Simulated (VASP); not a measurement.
A run of VASP 6.6.1:

Contents of INCAR:

```
ALGO = Normal
EDIFF = 1E-8
ENCUT = 500
GGA = PE
GGA_COMPAT = False
IBRION = 8
ISIF = 2
ISMEAR = 0
LASPH = True
LCHARG = False
LEPSILON = True
LREAL = False
LWAVE = False
NELM = 120
NSW = 1
PREC = Accurate
SIGMA = 0.01
```

KPOINTS

```
k-points
0
Gamma
  8 8 8
```

File POSCAR:

```
GaP
1.0
    0.0000000000      2.7529801815      2.7529801815
    2.7529801815      0.0000000000      2.7529801815
    2.7529801815      2.7529801815      0.0000000000
Ga P
1 1
Direct
    0.0000000000      0.0000000000      0.0000000000
    0.2500000000      0.2500000000      0.2500000000
```

Potentials or basis: VASP PAW PBE potentials, release 64 (Ga_d, P).

The run is started by

```console
$ cat potpaw_PBE.64/Ga_d/POTCAR potpaw_PBE.64/P/POTCAR > POTCAR
$ mpirun -np 1 vasp_std > vasp.out
```

Hardware: 1 thread of Intel Xeon 8481C, with other jobs on the host.

Task: Estimate the wall time of this run.

Result: Wall time 7.7 min on 1 thread of Intel Xeon 8481C (shared host), peak memory 0.27 GiB. Counts: scf iterations 175, k points 29.
